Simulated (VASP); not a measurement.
VO2, 6 atoms in the cell. The structure is tetragonal, space group P4_2/mnm (No. 136). The conventional cell has a = 4.482 Å, b = 4.482 Å, c = 3.025 Å, α = 90.00°, β = 90.00°, γ = 90.00°. Within 2.5 Å of V (site symmetry mmm) lie 6 O at 1.90 to 1.98 Å. Within 2.6 Å of O (site symmetry m2m) lie 3 V at 1.90 to 1.98 Å and 1 O at 2.55 Å. 

| Quantity | Value |
| --- | --- |
| Program | VASP 6.6.1 |
| Task | single point |
| Functional | PBE |
| Potentials or basis | VASP PAW PBE potentials, release 64 (V_sv, O) |
| Cutoff | 600 eV |
| k mesh | 6 × 6 × 10 |
| Occupations | gaussian, width 0.02 eV |
| Spin | collinear spin, ferromagnetic start |
| Starting moments | [0.95, 0.95, 0.0, 0.0, 0.0, 0.0] μB |
| Hubbard terms | V d U = 3.25 eV |
| Dipole correction | no |
| Further INCAR settings | ALGO = Normal; EDIFF = 1e-06; NBANDS = 38 |

Potentials or basis: VASP PAW PBE potentials, release 64 (V_sv, O).

Launch:

```bash
$ cat potpaw_PBE.64/V_sv/POTCAR potpaw_PBE.64/O/POTCAR > POTCAR
$ mpirun -np 1 vasp_std > vasp.out
```

Hardware: 1 thread of AMD EPYC 9R45 96-Core Processor (Zen 5), with other jobs on the host.

Task: Estimate the wall time of this run.

Result: It took 2.3 min on 1 thread of AMD EPYC 9R45 96-Core Processor (Zen 5) (shared host), peak memory 0.32 GiB. Counts: scf iterations 17, k points 60.
